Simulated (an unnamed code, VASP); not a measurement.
**MgBe2Te3 in VASP and in the unnamed code**

The input INCAR:

```
PREC = Accurate
ENCUT = 600
EDIFF = 1E-7
ISMEAR = 0
SIGMA = 0.1
LREAL = False
LASPH = True
NELM = 60
ALGO = Normal
ISIF = 3
LWAVE = False
LCHARG = False
GGA = PE
IBRION = 2
NSW = 90
EDIFFG = -0.04
```

KPOINTS

```
regular mesh
0
Gamma
  4 4 2
```

File POSCAR:

```
MgBe2Te3
1.0
    3.7767200900      0.0000000000      0.0000000000
    0.0000000000      3.7767200900      0.0000000000
    0.0000000000      0.0000000000      8.2197210000
Mg Be Te
1 2 3
Direct
    0.5000000000      0.5000000000      0.6236239100
    0.5000000000      0.5000000000      0.2665635600
    0.0000000000      0.0000000000      0.7339377400
    0.5000000000      0.0000000000      0.9983087800
    0.0000000000      0.5000000000      0.9983087800
    0.0000000000      0.0000000000      0.3792572600
```

Input for the unnamed code:

```yaml
crystal:
  lattice:
    - [3.77672009, 0.0, 0.0]
    - [0.0, 3.77672009, 0.0]
    - [0.0, 0.0, 8.219721]
  atoms:
    - { symbol: Mg, position: [0.5, 0.5, 0.62362391] }
    - { symbol: Be, position: [0.5, 0.5, 0.26656356] }
    - { symbol: Be, position: [0.0, 0.0, 0.73393774] }
    - { symbol: Te, position: [0.5, 0.0, 0.99830878] }
    - { symbol: Te, position: [0.0, 0.5, 0.99830878] }
    - { symbol: Te, position: [0.0, 0.0, 0.37925726] }
basis:
  ecutwfc: 420
kpoints:
  mp_grid: { grid: [4, 4, 2] }
hamiltonian:
  xc: pbe
scf:
  occupations: { method: gaussian, width: 0.1 }
  lower_state_search: "off"
output:
  forces: true
  stress: true
  eigenvalues: true
relax:
  adjacent_minimum: "off"
  f_tol: 0.04
  max_steps: 70
  cell: { stress_tol: 0.4 }
```

Change from the starting cell: species swapped into the Zr2P3S type (P4mm, No. 99).

Alike in both runs: task relaxation of cell and atoms; functional PBE; k mesh 4 × 4 × 2; occupations gaussian, width 0.1 eV; no spin polarisation.

|  | VASP | unnamed code |
| --- | --- | --- |
| version | VASP 6.6.1 | unnamed code |
| potentials or method | VASP PAW PBE potentials, release 64 (Mg, Be, Te), cutoff 600 eV | scalar-relativistic, plane waves, PAW |
| valence electrons in the cell | 24 | 62 |

```tsv
	VASP	unnamed code	unnamed code less VASP
gap on the k mesh at the Fermi level, each at its own relaxed structure (eV)	none	none	-
relaxed volume (Å³/atom)	27.23	27.04	-0.187
relaxed cell length with the largest relative difference (Å)	7.264	7.246	-0.0175
```

A gap of «none» marks a metal or a gap that the smearing closes. VASP's potentials hold 24 valence electrons a cell and the unnamed code's 62, so a difference there can come from the potentials and not from the codes.

The k mesh is coarse, so the values compare programs but aren't converged. Spin-orbit coupling is off throughout. Noted on VASP's run: the volume moved by over 15 %.

Cost of the runs:

- unnamed code: 139 s of wall time on 1 thread of an Intel Xeon at 2.7 GHz, started by `dft run input.yaml --threads 1 --pin off --max-ram 2560MiB --backend cpu --events-out ev --progress --plain --runs-dir out`.

Each time is that of a single run on a host shared with other jobs, which can slow it. The unnamed code's time covers its whole relaxation, of 21 steps. The unnamed code was a development build.
